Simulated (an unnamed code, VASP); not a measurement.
**Two plane-wave programs on TaSe2**

File INCAR:

```
  ALGO = Normal
  DIPOL = 0.5 0.5 0.635
  EDIFF = 1E-6
  ENCUT = 400
  GGA_COMPAT = F
  IDIPOL = 3
  ISIF = 2
  ISMEAR = 0
  LASPH = T
  LCHARG = F
  LDIPOL = T
  LREAL = F
  LWAVE = F
  NBANDS = 18
  NELM = 120
  NELMDL = -8
  PREC = Accurate
  SIGMA = 0.04
```

File KPOINTS:

```
k-points
0
Gamma
  12 12 1
```

Contents of POSCAR:

```
TaSe2
1.0
    3.4336641887      0.0000000000      0.0000000000
   -1.7168320943      2.9736404155      0.0000000000
    0.0000000000      0.0000000000     24.9800000000
Se Ta
2 1
Direct
    0.3333333333      0.6666666667      0.5686761979
    0.3333333333      0.6666666667      0.7004729863
    0.6666666667      0.3333333333      0.6344926482
```

Input for the unnamed code:

```yaml
crystal:
  lattice:
    - [3.4336641887, 0.0, 0.0]
    - [-1.7168320943, 2.9736404155, 0.0]
    - [0.0, 0.0, 24.98]
  atoms:
    - { symbol: Se, position: [0.3333333333, 0.6666666667, 0.5686761979] }
    - { symbol: Ta, position: [0.6666666667, 0.3333333333, 0.6344926482] }
    - { symbol: Se, position: [0.3333333333, 0.6666666667, 0.7004729863] }
basis:
  ecutwfc: 420
kpoints:
  mp_grid: { grid: [12, 12, 1] }
hamiltonian:
  xc: lda
  pseudopotentials: { kind: paw, paw: { folder: soft_1 } }
scf:
  occupations: { method: gaussian, width: 0.04 }
  n_extra_bands: 7
  max_iter: 160
output:
  forces: true
  eigenvalues: true
  write_density: true
  write_potential: true
  elf: true
  volumetric_format: npy
efield:
  axis: 3
  dipole_correction: true
```

Alike in both runs: task single point; functional LDA; k mesh 12 × 12 × 1; occupations gaussian, width 0.04 eV; no spin polarisation.

```csv
,VASP,unnamed code
version,VASP 6.6.1,unnamed code
potentials or method,"VASP PAW LDA potentials, release 64 (Se, Ta_pv), cutoff 400 eV","scalar-relativistic, plane waves, PAW"
valence electrons in the cell,23,45
```

|  | VASP | unnamed code | unnamed code less VASP |
| --- | --- | --- | --- |
| gap on the k mesh at the Fermi level (eV) | none | none | - |
| rms of the force components (eV/Å) | 0.032 | 0.020 | -0.0125 |

The unnamed code warns that its potentials were made for another functional, while VASP's fit it. LDA's correlation is that of Perdew and Zunger in VASP and of Perdew and Wang (1992) in the unnamed code. A gap of «none» marks a metal or a gap that the smearing closes. VASP's potentials hold 23 valence electrons a cell and the unnamed code's 45, so a difference there can come from the potentials and not from the codes. The unnamed code's warnings: xc potential rough in thin density.

Neither program's run includes spin-orbit coupling.

Time and hardware:

- unnamed code: 8.6 s of wall time on 2 threads of an Arm Neoverse V2, started by `dft run input.yaml --threads 2 --pin off --max-ram 5120MiB --backend cpu --events-out ev --progress --plain --runs-dir out`.

Each time is that of a single run on a shared host, so it is rough. A time includes anything else that the run computed. The unnamed code was a development build.
